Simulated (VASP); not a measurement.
# BaTiO3 (Pm-3m) in VASP: single point with PBE

Aim: the single point of BaTiO3 with PBE.

All numbers are computed with VASP 6.6.1; they aren't measurements. Logs are shortened: lines on timing, memory, paths and dates and some standing lists are left out, and cuts for length are marked.

## (1) The cell of the first run

The structure is cubic, space group Pm-3m (No. 221). The conventional cell has a = 4.019 Å, b = 4.019 Å, c = 4.019 Å, α = 90.00°, β = 90.00°, γ = 90.00°. Within 3.7 Å of Ba (site symmetry m-3m) lie 12 O at 2.84 Å and 8 Ti at 3.48 Å. O (site symmetry 4/mmm) has 2 Ti at 2.01 Å within 2.7 Å. Ti (site symmetry m-3m) has 6 O at 2.01 Å within 2.7 Å.

## (2) Single point, PBE

INCAR reads:

```
SYSTEM = BaTiO3
PREC = Accurate
ENCUT = 600
EDIFF = 1E-6
ISMEAR = 0
SIGMA = 0.1
LREAL = .False.
LASPH = .True.
NELM = 120
ALGO = Normal
ISIF = 2
LWAVE = .False.
LCHARG = .False.
GGA = PE
NBANDS = 28
GGA_COMPAT = .False.
```

KPOINTS reads:

```
Automatic mesh
0
Gamma
  4 4 4
  0 0 0
```

POSCAR reads:

```
BaTiO3
1.0
    4.0194531618      0.0000000000      0.0000000000
    0.0000000000      4.0194531618      0.0000000000
    0.0000000000      0.0000000000      4.0194531618
Ba O Ti
1 3 1
Direct
    0.0000000000      0.0000000000      0.0000000000
    0.5000000000      0.5000000000      0.0000000000
    0.0000000000      0.5000000000      0.5000000000
    0.5000000000      0.0000000000      0.5000000000
    0.5000000000      0.5000000000      0.5000000000
```

Potentials or basis: VASP PAW PBE potentials, release 64 (Ba_sv, O, Ti_sv).

Launch:

```sh
$ cat potpaw_PBE.64/Ba_sv/POTCAR potpaw_PBE.64/O/POTCAR potpaw_PBE.64/Ti_sv/POTCAR > POTCAR
$ mpirun -np 1 vasp_std > vasp.out
```

OUTCAR:

```text
SYSTEM = BaTiO3
   PREC = Accurate
   ENCUT = 600
   EDIFF = 1E-6
   ISMEAR = 0
   LREAL = .False.
   LASPH = .True.
   NELM = 120
   ISIF = 2
   GGA = PE

 ion  position               nearest neighbor table
   1  0.000  0.000  0.000-   2 2.84   3 2.84   4 2.84   3 2.84   4 2.84   2 2.84   3 2.84   3 2.84
                             2 2.84   4 2.84   4 2.84   2 2.84   5 3.48   5 3.48   5 3.48   5 3.48
   2  0.500  0.500  0.000-   5 2.01   5 2.01   1 2.84   1 2.84   1 2.84   1 2.84
   3  0.000  0.500  0.500-   5 2.01   5 2.01   1 2.84   1 2.84   1 2.84   1 2.84
   4  0.500  0.000  0.500-   5 2.01   5 2.01   1 2.84   1 2.84   1 2.84   1 2.84
   5  0.500  0.500  0.500-   2 2.01   3 2.01   4 2.01   2 2.01   4 2.01   3 2.01   1 3.48   1 3.48
                             1 3.48   1 3.48   1 3.48   1 3.48   1 3.48   1 3.48

  LATTYP: Found a simple cubic cell.
 ALAT       =     4.0194531618

  Lattice vectors:

 A1 = (   4.0194531618,   0.0000000000,   0.0000000000)
 A2 = (   0.0000000000,   4.0194531618,   0.0000000000)
 A3 = (   0.0000000000,   0.0000000000,   4.0194531618)

Analysis of symmetry for initial positions (statically):
=====================================================================
 Subroutine PRICEL returns:
 Original cell was already a primitive cell.

 Routine SETGRP: Setting up the symmetry group for a
 simple cubic supercell.

 Subroutine GETGRP returns: Found 48 space group operations
 (whereof 48 operations were pure point group operations)
 out of a pool of 48 trial point group operations.

The static configuration has the point symmetry O_h .

Analysis of symmetry for dynamics (positions and initial velocities):
=====================================================================
 Subroutine PRICEL returns:
 Original cell was already a primitive cell.

 Routine SETGRP: Setting up the symmetry group for a
 simple cubic supercell.

 Subroutine GETGRP returns: Found 48 space group operations
 (whereof 48 operations were pure point group operations)
 out of a pool of 48 trial point group operations.

The dynamic configuration has the point symmetry O_h .

 Subroutine INISYM returns: Found 48 space group operations
 (whereof 48 operations are pure point group operations),
 and found     1 'primitive' translations

----------------------------------------------------------------------------------------

                                     Primitive cell

  volume of cell :      64.9383

  direct lattice vectors                    reciprocal lattice vectors
     4.019453162  0.000000000  0.000000000     0.248790062  0.000000000  0.000000000
     0.000000000  4.019453162  0.000000000     0.000000000  0.248790062  0.000000000
     0.000000000  0.000000000  4.019453162     0.000000000  0.000000000  0.248790062

  length of vectors
     4.019453162  4.019453162  4.019453162     0.248790062  0.248790062  0.248790062

  position of ions in fractional coordinates (direct lattice)
     0.000000000  0.000000000  0.000000000
     0.500000000  0.500000000  0.000000000
     0.000000000  0.500000000  0.500000000
     0.500000000  0.000000000  0.500000000
     0.500000000  0.500000000  0.500000000

  ion indices of the primitive-cell ions
   primitive index   ion index
                 1           1
                 2           2
                 3           3
                 4           4
                 5           5

----------------------------------------------------------------------------------------

 KPOINTS: Automatic mesh

Automatic generation of k-mesh.
 Grid dimensions read from file:
 generate k-points for:    4    4    4

 Generating k-lattice:

  Cartesian coordinates                     Fractional coordinates (reciprocal lattice)
     0.062197515  0.000000000  0.000000000     0.250000000  0.000000000  0.000000000
     0.000000000  0.062197515  0.000000000     0.000000000  0.250000000  0.000000000
     0.000000000  0.000000000  0.062197515     0.000000000  0.000000000  0.250000000

  Length of vectors
     0.062197515  0.062197515  0.062197515

  Shift w.r.t. Gamma in fractional coordinates (k-lattice)
     0.000000000  0.000000000  0.000000000

 Subroutine IBZKPT returns following result:
 ===========================================

 Found     10 irreducible k-points:

 Following reciprocal coordinates:
            Coordinates               Weight
  0.000000  0.000000  0.000000      1.000000
  0.250000  0.000000  0.000000      6.000000
  0.500000  0.000000  0.000000      3.000000
  0.250000  0.250000  0.000000     12.000000
  0.500000  0.250000  0.000000     12.000000
  0.500000  0.500000  0.000000      3.000000
  0.250000  0.250000  0.250000      8.000000
  0.500000  0.250000  0.250000     12.000000
  0.500000  0.500000  0.250000      6.000000
  0.500000  0.500000  0.500000      1.000000
   k-points           NKPTS =     10   k-points in BZ     NKDIM =     10   number of bands    NBANDS=     28
   number of dos      NEDOS =    301   number of ions     NIONS =      5
   total plane-waves  NPLWV =  32768
   dimension x,y,z NGX =    32 NGY =   32 NGZ =   32
   dimension x,y,z NGXF=    64 NGYF=   64 NGZF=   64
   ions per type =               1   3   1
   NGX,Y,Z   is equivalent  to a cutoff of  13.24, 13.24, 13.24 a.u.
   NGXF,Y,Z  is equivalent  to a cutoff of  26.47, 26.47, 26.47 a.u.
 SYSTEM =  BaTiO3
   PREC   = accura    normal or accurate (medium, high low for compatibility)
   ISTART =      0    job   : 0-new  1-cont  2-samecut
   ICHARG =      2    charge: 1-file 2-atom 10-const
   ISPIN  =      1    spin polarized calculation?
   LNONCOLLINEAR =      F non collinear calculations
   LSORBIT =      F    spin-orbit coupling
   LASPH  =      T    aspherical Exc in radial PAW
   ENCUT  =  600.0 eV  44.10 Ry    6.64 a.u.   8.03  8.03  8.03*2*pi/ulx,y,z
   NELM   =    120;   NELMIN=  2; NELMDL= -5     # of ELM steps
   EDIFF  = 0.1E-05   stopping-criterion for ELM
   LREAL  =      F    real-space projection
[... 7 lines left out ...]
   TEBEG  =    0.0;   TEEND  =   0.0 temperature during run
   PSTRESS=    0.0 pullay stress
   NELECT =      40.0000    total number of electrons
   NUPDOWN=      -1.0000    fix difference up-down
   EMIN   =  10.00;   EMAX   =-10.00  energy-range for DOS
   EFERMI =   0.00;   METHOD = LEGACY
   ISMEAR =     0;   SIGMA  =   0.10  broadening in eV -4-tet -1-fermi 0-gaus
   EFERMI_NEDOS =   21; number of points for ismear=-14 and -15
   IALGO  =     38    algorithm
   IMIX   =      4    mixing-type and parameters
     AMIX     =   0.40;   BMIX     =  1.00
     AMIX_MAG =   1.60;   BMIX_MAG =  1.00
  volume/ion in A,a.u.               =      12.99        87.65
  Fermi-wavevector in a.u.,A,eV,Ry     =   1.392925  2.632247 26.398584  1.940241
  Thomas-Fermi vector in A             =   2.516621
   LORBIT       =      0    0 simple, 1 ext, 2 COOP (PROOUT), +10 PAW based schemes
   GGA     = PE    functional components
   LHFCALC =     F    Hartree Fock is set to
   AEXX    =    0.0000 exact exchange contribution
   IVDW    =     0    specifies the selected vdW correction
   LEPSILON=     F    determine dielectric tensor
   LRPA    =     F    only Hartree local field effects (RPA)
 non-spin polarized calculation
 Gauss-broadening in eV      SIGMA  =   0.10
  energy-cutoff  :      600.00
  volume of cell :       64.94
 maximum number of plane-waves:      2178
   NGX = 17   NGY = 17   NGZ = 17

 number of electron      40.0000005 magnetization

 Free energy of the ion-electron system (eV)
  ---------------------------------------------------
  ext. energy  EPLUGINS =         0.00000000
  ---------------------------------------------------
  free energy    TOTEN  =       -39.97155058 eV

  energy without entropy =      -39.97155058  energy(sigma->0) =      -39.97155058

 E-fermi :   4.1910     XC(G=0): -11.1932

 val. band max:        3.7398053778   @ k =   0.5000   0.5000   0.5000
 cond. band min:       5.4411291219   @ k =   0.0000   0.0000   0.0000
 fundamental gap:      1.7013237440
 Fermi energy:         4.1910095148

 k-point     1 :       0.0000    0.0000    0.0000
  band No.  band energies     occupation
      1     -52.9767      2.00000
      2     -29.1800      2.00000
      3     -29.1800      2.00000
      4     -29.1800      2.00000
      5     -21.1056      2.00000
      6     -13.1250      2.00000
[... 20 lines left out ...]
     27       8.7743      0.00000
     28      10.9839      0.00000

 k-point     2 :       0.2500    0.0000    0.0000
  band No.  band energies     occupation
      1     -52.9763      2.00000
      2     -29.2045      2.00000
      3     -29.1791      2.00000
      4     -29.1791      2.00000
      5     -21.0506      2.00000
      6     -13.1872      2.00000
[... 20 lines left out ...]
     27       9.8753      0.00000
     28      12.0461      0.00000

 k-point     3 :       0.5000    0.0000    0.0000
  band No.  band energies     occupation
      1     -52.9758      2.00000
      2     -29.2287      2.00000
      3     -29.1781      2.00000
      4     -29.1781      2.00000
      5     -20.9941      2.00000
      6     -13.3302      2.00000
[... 20 lines left out ...]
     27      11.2668      0.00000
     28      11.8831      0.00000

 k-point     4 :       0.2500    0.2500    0.0000
  band No.  band energies     occupation
      1     -52.9758      2.00000
      2     -29.2036      2.00000
      3     -29.2029      2.00000
      4     -29.1782      2.00000
      5     -21.0049      2.00000
      6     -13.0821      2.00000
[... 144 lines left out ...]
     27      11.9394      0.00000
     28      11.9877      0.00000

 k-point     9 :       0.5000    0.5000    0.2500
  band No.  band energies     occupation
      1     -52.9744      2.00000
      2     -29.2245      2.00000
      3     -29.2245      2.00000
      4     -29.2000      2.00000
      5     -20.8904      2.00000
      6     -12.5037      2.00000
[... 20 lines left out ...]
     27      11.7184      0.00000
     28      11.7184      0.00000

 k-point    10 :       0.5000    0.5000    0.5000
  band No.  band energies     occupation
      1     -52.9739      2.00000
      2     -29.2234      2.00000
      3     -29.2234      2.00000
      4     -29.2234      2.00000
      5     -20.8588      2.00000
      6     -12.2274      2.00000
[... 20 lines left out ...]
     27      11.2566      0.00000
     28      11.2566      0.00000

------------------------ aborting loop because EDIFF is reached ----------------------------------------

  FORCE on cell =-STRESS in cart. coord.  units (eV):
  Direction    XX          YY          ZZ          XY          YZ          ZX
  --------------------------------------------------------------------------------------
  -------------------------------------------------------------------------------------
  Total        0.6337818      0.6337818      0.6337818     -0.0000000     -0.0000000      0.0000000
  in kB       15.6368569     15.6368569     15.6368569     -0.0000000     -0.0000000      0.0000000
  external PRESSURE =      15.6368569 kB  Pullay stress =       0.0000000 kB

 VOLUME and BASIS-vectors are now :
 -----------------------------------------------------------------------------
  energy-cutoff  :      600.00
  volume of cell :       64.94
      direct lattice vectors                 reciprocal lattice vectors
     4.019453162  0.000000000  0.000000000     0.248790062  0.000000000  0.000000000
     0.000000000  4.019453162  0.000000000     0.000000000  0.248790062  0.000000000
     0.000000000  0.000000000  4.019453162     0.000000000  0.000000000  0.248790062

 POSITION                                       TOTAL-FORCE (eV/Angst)
 -----------------------------------------------------------------------------------
      0.00000      0.00000      0.00000         0.000000      0.000000      0.000000
      2.00973      2.00973      0.00000         0.000000      0.000000      0.000000
      0.00000      2.00973      2.00973         0.000000      0.000000      0.000000
      2.00973      0.00000      2.00973         0.000000      0.000000      0.000000
      2.00973      2.00973      2.00973         0.000000      0.000000      0.000000
 -----------------------------------------------------------------------------------
    total drift:                                0.000000     -0.000000     -0.000000

  FREE ENERGIE OF THE ION-ELECTRON SYSTEM (eV)
  ---------------------------------------------------
  free  energy   TOTEN  =       -39.9715505788 eV

  energy  without entropy=      -39.9715505787  energy(sigma->0) =      -39.97155058
```

Wall time 35 s (1 thread of Intel Xeon 8481C, shared host); peak memory 0.19 GiB.

What came out:

```
Free energy            : -39.9716 eV
Pressure               : 1.6 GPa
Band gap on the k mesh : 1.70 eV (least direct gap 1.86 eV)
```

Levels at points of the mesh, in eV from the valence-band top:
| k point | band 17 | band 18 | band 19 | band 20 | band 21 | band 22 | band 23 | band 24 |
| --- | --- | --- | --- | --- | --- | --- | --- | --- |
| (0.00, 0.00, 0.00) | -1.07 | -0.16 | -0.16 | -0.16 | 1.70 | 1.70 | 1.70 | 3.80 |
| (0.50, 0.00, 0.00) | -1.82 | -1.82 | -0.72 | -0.72 | 1.85 | 3.40 | 3.40 | 3.80 |
| (0.50, 0.50, 0.00) | -1.73 | -0.88 | -0.88 | -0.09 | 3.41 | 3.41 | 3.82 | 4.63 |
| (0.50, 0.50, 0.50) | -2.41 | 0.00 | 0.00 | 0.00 | 4.06 | 4.06 | 4.06 | 6.66 |

Caveat: spin-orbit coupling is left out, which moves the levels of the heavy elements. A k mesh can miss the band edges.
